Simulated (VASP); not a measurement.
# TiO2 (C2/c) in VASP: further runs

TiO2 is run at these levels: PBEsol, r2SCAN; tasks: single point.

Everything below comes from runs of VASP 6.6.1. Logs are shortened: lines on timing, memory, paths and dates and some standing lists are left out, and cuts for length are marked.

## 1. The cell of the first run

The structure is monoclinic, space group C2/c (No. 15). The conventional cell has a = 5.412 Å, b = 5.413 Å, c = 5.472 Å, α = 90.00°, β = 118.77°, γ = 90.00°. Within 2.6 Å of Ti (site symmetry 2) lie 6 O at 1.93 to 2.00 Å. O (site symmetry 1) has 3 Ti at 1.93 to 2.00 Å and 2 O at 2.50 Å within 2.6 Å.

## 2. Single point, PBEsol

The input, INCAR:

```
SYSTEM = TiO2
PREC = Accurate
ENCUT = 600
EDIFF = 1E-6
ISMEAR = -1
SIGMA = 0.02
LREAL = .False.
LASPH = .True.
NELM = 120
ALGO = Normal
ISIF = 2
LWAVE = .False.
LCHARG = .True.
GGA = PS
LELF = .True.
LVHAR = .True.
NBANDS = 33
GGA_COMPAT = .False.
```

The input, KPOINTS:

```
regular mesh
0
Gamma
  8 8 6
  0 0 0
```

The input, POSCAR:

```
TiO2
1.0
    2.7060340000     -2.7066550000      0.0000000000
    2.7060340000      2.7066550000      0.0000000000
   -2.6335310000      0.0000000000      4.7966370000
Ti O
2 4
Direct
    0.8658900000      0.1341100000      0.7500000000
    0.1341100000      0.8658900000      0.2500000000
    0.0887550000      0.3312210000      0.1671490000
    0.9112450000      0.6687790000      0.8328510000
    0.6687790000      0.9112450000      0.3328510000
    0.3312210000      0.0887550000      0.6671490000
```

Potentials or basis: VASP PAW PBE potentials, release 64 (Ti_sv, O).

The run is started by

```sh
$ cat potpaw_PBE.64/Ti_sv/POTCAR potpaw_PBE.64/O/POTCAR > POTCAR
$ mpirun -np 1 vasp_std > vasp.out
```

OUTCAR:

```text
SYSTEM = TiO2
   PREC = Accurate
   ENCUT = 600
   EDIFF = 1E-6
   ISMEAR = -1
   LREAL = .False.
   LASPH = .True.
   NELM = 120
   ISIF = 2
   GGA = PS

 ion  position               nearest neighbor table
   1  0.866  0.134  0.750-   4 1.93   6 1.93   6 1.98   4 1.98   3 2.00   5 2.00
   2  0.134  0.866  0.250-   5 1.93   3 1.93   5 1.98   3 1.98   6 2.00   4 2.00
   3  0.089  0.331  0.167-   2 1.93   2 1.98   1 2.00
   4  0.911  0.669  0.833-   1 1.93   1 1.98   2 2.00
   5  0.669  0.911  0.333-   2 1.93   2 1.98   1 2.00
   6  0.331  0.089  0.667-   1 1.93   1 1.98   2 2.00

  LATTYP: Found a base centered monoclinic cell.
 ALAT       =     5.4120680000
 B/A-ratio  =     1.0002294871
 C/A-ratio  =     1.0110809974
 COS(beta)  =    -0.4812705001

  Lattice vectors:

 A1 = (   2.7060340000,  -2.7066550000,   0.0000000000)
 A2 = (   2.7060340000,   2.7066550000,   0.0000000000)
 A3 = (  -2.6335310000,   0.0000000000,   4.7966370000)

Analysis of symmetry for initial positions (statically):
=====================================================================
 Subroutine PRICEL returns:
 Original cell was already a primitive cell.

 Routine SETGRP: Setting up the symmetry group for a
 base centered monoclinic supercell.

 Subroutine GETGRP returns: Found  4 space group operations
 (whereof  2 operations were pure point group operations)
 out of a pool of  4 trial point group operations.

The static configuration has the point symmetry S_2 .
 The point group associated with its full space group is C_2h.

Analysis of symmetry for dynamics (positions and initial velocities):
=====================================================================
 Subroutine PRICEL returns:
 Original cell was already a primitive cell.

 Routine SETGRP: Setting up the symmetry group for a
 base centered monoclinic supercell.

 Subroutine GETGRP returns: Found  4 space group operations
 (whereof  2 operations were pure point group operations)
 out of a pool of  4 trial point group operations.

The dynamic configuration has the point symmetry S_2 .
 The point group associated with its full space group is C_2h.

 Subroutine INISYM returns: Found  4 space group operations
 (whereof  2 operations are pure point group operations),
 and found     1 'primitive' translations

----------------------------------------------------------------------------------------

                                     Primitive cell

  volume of cell :      70.2640

[... 98 lines left out ...]
   EDIFFG = 0.1E-04   stopping-criterion for IOM
   NSW    =      0    number of steps for IOM
   IBRION =     -1    ionic relax: 0-MD 1-quasi-New 2-CG
   NFREE  =      0    steps in history (QN), initial steepest desc. (CG)
   ISIF   =      2    stress and relaxation
   ISYM   =      2    0-nonsym 1-usesym 2-fastsym
   POTIM  = 0.5000    time-step for ionic-motion
   TEBEG  =    0.0;   TEEND  =   0.0 temperature during run
   PSTRESS=    0.0 pullay stress
   NELECT =      48.0000    total number of electrons
   NUPDOWN=      -1.0000    fix difference up-down
   EMIN   =  10.00;   EMAX   =-10.00  energy-range for DOS
   EFERMI =   0.00;   METHOD = LEGACY
   ISMEAR =    -1;   SIGMA  =   0.02  broadening in eV -4-tet -1-fermi 0-gaus
   EFERMI_NEDOS =   21; number of points for ismear=-14 and -15
   IALGO  =     38    algorithm
   IMIX   =      4    mixing-type and parameters
     AMIX     =   0.40;   BMIX     =  1.00
     AMIX_MAG =   1.60;   BMIX_MAG =  1.00
  volume/ion in A,a.u.               =      11.71        79.03
  Fermi-wavevector in a.u.,A,eV,Ry     =   1.441820  2.724644 28.284385  2.078844
  Thomas-Fermi vector in A             =   2.560409
   LORBIT       =      0    0 simple, 1 ext, 2 COOP (PROOUT), +10 PAW based schemes
   GGA     = PS    functional components
   LHFCALC =     F    Hartree Fock is set to
   AEXX    =    0.0000 exact exchange contribution
   IVDW    =     0    specifies the selected vdW correction
   LEPSILON=     F    determine dielectric tensor
   LRPA    =     F    only Hartree local field effects (RPA)
 non-spin polarized calculation
  energy-cutoff  :      600.00
  volume of cell :       70.26
 maximum number of plane-waves:      2363
   NGX = 15   NGY = 15   NGZ = 21

 number of electron      48.0000002 magnetization

 Free energy of the ion-electron system (eV)
  ---------------------------------------------------
  ext. energy  EPLUGINS =         0.00000000
  ---------------------------------------------------
  free energy    TOTEN  =       -56.17028137 eV

  energy without entropy =      -56.17028137  energy(sigma->0) =      -56.17028137

 E-fermi :   3.4348     XC(G=0): -10.8608

 val. band max:        2.9848770397   @ k =   0.5000   0.5000   0.0000
 cond. band min:       4.9947379652   @ k =   0.0000   0.0000   0.0000
 fundamental gap:      2.0098609255
 Fermi energy:         3.4347618120

 k-point     1 :       0.0000    0.0000    0.0000
  band No.  band energies     occupation
      1     -53.2531      2.00000
      2     -53.1986      2.00000
      3     -29.7958      2.00000
      4     -29.5749      2.00000
      5     -29.5744      2.00000
      6     -29.5119      2.00000
[... 853 lines left out ...]
     32       8.6505      0.00000
     33       8.8422      0.00000

 [... further k-points ...]

------------------------ aborting loop because EDIFF is reached ----------------------------------------

  FORCE on cell =-STRESS in cart. coord.  units (eV):
  Direction    XX          YY          ZZ          XY          YZ          ZX
  --------------------------------------------------------------------------------------
  -------------------------------------------------------------------------------------
  Total       -3.1450189     -3.1598542     -3.0202721      0.0000000      0.0000000     -0.1504525
  in kB      -71.7134866    -72.0517658    -68.8689798      0.0000000      0.0000000     -3.4306546
  external PRESSURE =     -70.8780774 kB  Pullay stress =       0.0000000 kB

 VOLUME and BASIS-vectors are now :
 -----------------------------------------------------------------------------
  energy-cutoff  :      600.00
  volume of cell :       70.26
      direct lattice vectors                 reciprocal lattice vectors
     2.706034000 -2.706655000  0.000000000     0.184772253 -0.184729860  0.101446796
     2.706034000  2.706655000  0.000000000     0.184772253  0.184729860  0.101446796
    -2.633531000  0.000000000  4.796637000     0.000000000  0.000000000  0.208479399

 POSITION                                       TOTAL-FORCE (eV/Angst)
 -----------------------------------------------------------------------------------
      0.73089     -1.98068      3.59748        -0.000000     -0.060221      0.000000
      2.04765      1.98068      1.19916        -0.000000      0.060221      0.000000
      0.69628      0.65627      0.80175         0.008312      0.037270     -0.212388
      2.08226     -0.65627      3.99488        -0.008312     -0.037270      0.212388
      3.39903      0.65627      1.59657        -0.008312      0.037270      0.212388
     -0.62049     -0.65627      3.20007         0.008312     -0.037270     -0.212388
 -----------------------------------------------------------------------------------
    total drift:                                0.000000      0.000000      0.000000

  FREE ENERGIE OF THE ION-ELECTRON SYSTEM (eV)
  ---------------------------------------------------
  free  energy   TOTEN  =       -56.1702813650 eV

  energy  without entropy=      -56.1702813650  energy(sigma->0) =      -56.17028137
```

stdout:

```text
POSCAR found type information on POSCAR TiO
 POSCAR found :  2 types and       6 ions
 scaLAPACK will be used
 -----------------------------------------------------------------------------
|                                                                             |
|                                                                             |
|     You enforced a specific xc type in the INCAR file but a different       |
|     I HOPE YOU KNOW WHAT YOU ARE DOING!                                     |
|                                                                             |
 -----------------------------------------------------------------------------

 LDA part: xc-table for (Slater+PW92), standard interpolation
 POSCAR, INCAR and KPOINTS ok, starting setup
 FFT: planning ... GRIDC
 FFT: planning ... GRID_SOFT
 FFT: planning ... GRID
 WAVECAR not read
 entering main loop
```

Run time: 4.7 min. Hardware: 1 thread of Oxide Virtual Turin-like, shared host; peak memory 0.35 GiB.

What came out:

```
Free energy            : -56.1703 eV
Pressure               : -7.1 GPa
Largest force          : 0.216 eV/Å
Band gap on the k mesh : 2.01 eV (least direct gap 2.35 eV)
```

Forces on the atoms (eV/Å):
```
Ti   0.000 -0.060  0.000
Ti   0.000  0.060  0.000
O    0.008  0.037 -0.212
O   -0.008 -0.037  0.212
O   -0.008  0.037  0.212
O    0.008 -0.037 -0.212
```

Levels at points of the mesh, in eV from the valence-band top:
```
           k point  band 20  band 21  band 22  band 23  band 24  band 25  band 26  band 27  band 28  band 29
(0.00, 0.00, 0.00)    -0.80    -0.77    -0.72    -0.44    -0.44     2.01     2.74     3.78     3.79     3.84
(0.50, 0.00, 0.00)    -1.97    -1.88    -0.91    -0.87    -0.62     3.17     3.32     3.36     3.60     4.09
(0.50, 0.50, 0.00)    -2.44    -2.18    -1.87    -0.01     0.00     3.19     3.23     3.50     3.84     4.68
(0.00, 0.00, 0.50)    -1.34    -1.25    -1.25    -0.12    -0.12     2.36     2.36     3.61     3.61     4.05
(0.50, 0.00, 0.50)    -1.91    -1.87    -0.89    -0.87    -0.62     3.02     3.43     3.45     3.48     4.17
(0.50, 0.50, 0.50)    -2.58    -2.03    -2.03    -0.02    -0.02     3.21     3.21     3.68     3.68     4.71
```

Caveat: the cell stands under tension; the PAW data sets were made with another functional, which shifts forces and pressure a little.

## 3. Single point, r2SCAN

POSCAR is that of step 2.

The input, INCAR.step1:

```
ALGO = Normal ; EDIFF = 1E-5
ENCUT = 660 ; GGA = PE
GGA_COMPAT = F ; ISMEAR = 0
LASPH = T ; LCHARG = F
LREAL = F ; LWAVE = T
NBANDS = 33 ; NELM = 120
PREC = Accurate ; SIGMA = 0.01
```

The input, INCAR.step2:

```
ALGO = Normal ; EDIFF = 1E-6
ENCUT = 660 ; GGA_COMPAT = F
ISIF = 2 ; ISMEAR = 0
ISTART = 1 ; LASPH = T
LCHARG = F ; LMIXTAU = T
LREAL = F ; LWAVE = F
METAGGA = R2SCAN ; NBANDS = 33
NELM = 120 ; PREC = Accurate
SIGMA = 0.01
```

The input, KPOINTS:

```
k-points
0
Gamma
  8 8 6
```

Potentials or basis: VASP PAW PBE potentials, release 64 (Ti_sv, O).

The run is started by

```sh
$ cat potpaw_PBE.64/Ti_sv/POTCAR potpaw_PBE.64/O/POTCAR > POTCAR
$ cp INCAR.step1 INCAR
$ mpirun -np 1 vasp_std > vasp.out
$ cp INCAR.step2 INCAR
$ mpirun -np 1 vasp_std > vasp.out
```

It took 17 min on 1 thread of Oxide Virtual Turin-like, shared host; peak memory 0.4 GiB.

It converged, with:

* Free energy: -69.8458 eV
* Pressure: -5.5 GPa
* Largest force: 0.198 eV/Å
* Band gap on the k mesh: 2.46 eV (least direct gap 2.82 eV)

Forces on the atoms (eV/Å):
```
Ti   0.000 -0.092  0.000
Ti   0.000  0.092  0.000
O   -0.002  0.031 -0.196
O    0.002 -0.031  0.196
O    0.002  0.031  0.196
O   -0.002 -0.031 -0.196
```

Stress tensor (GPa, compression positive):
```
-5.50  0.00 -0.23
 0.00 -5.55  0.00
-0.23  0.00 -5.48
```

Levels at points of the mesh, in eV from the valence-band top:
| k point | band 21 | band 22 | band 23 | band 24 | band 25 | band 26 | band 27 | band 28 |
| --- | --- | --- | --- | --- | --- | --- | --- | --- |
| (0.00, 0.00, 0.00) | -0.79 | -0.76 | -0.46 | -0.45 | 2.46 | 3.18 | 4.21 | 4.22 |
| (0.50, 0.00, 0.00) | -1.86 | -0.93 | -0.91 | -0.66 | 3.61 | 3.75 | 3.76 | 4.01 |
| (0.50, 0.50, 0.00) | -2.19 | -1.89 | -0.02 | 0.00 | 3.61 | 3.65 | 3.90 | 4.24 |
| (0.00, 0.00, 0.50) | -1.29 | -1.29 | -0.15 | -0.15 | 2.81 | 2.81 | 4.05 | 4.05 |
| (0.50, 0.00, 0.50) | -1.89 | -0.91 | -0.91 | -0.66 | 3.46 | 3.84 | 3.88 | 3.88 |
| (0.50, 0.50, 0.50) | -2.04 | -2.04 | -0.02 | -0.02 | 3.64 | 3.64 | 4.08 | 4.08 |

Caveat: the cell stands under tension; the PAW data sets were made with another functional, which shifts forces and pressure a little. A k mesh can miss the band edges.
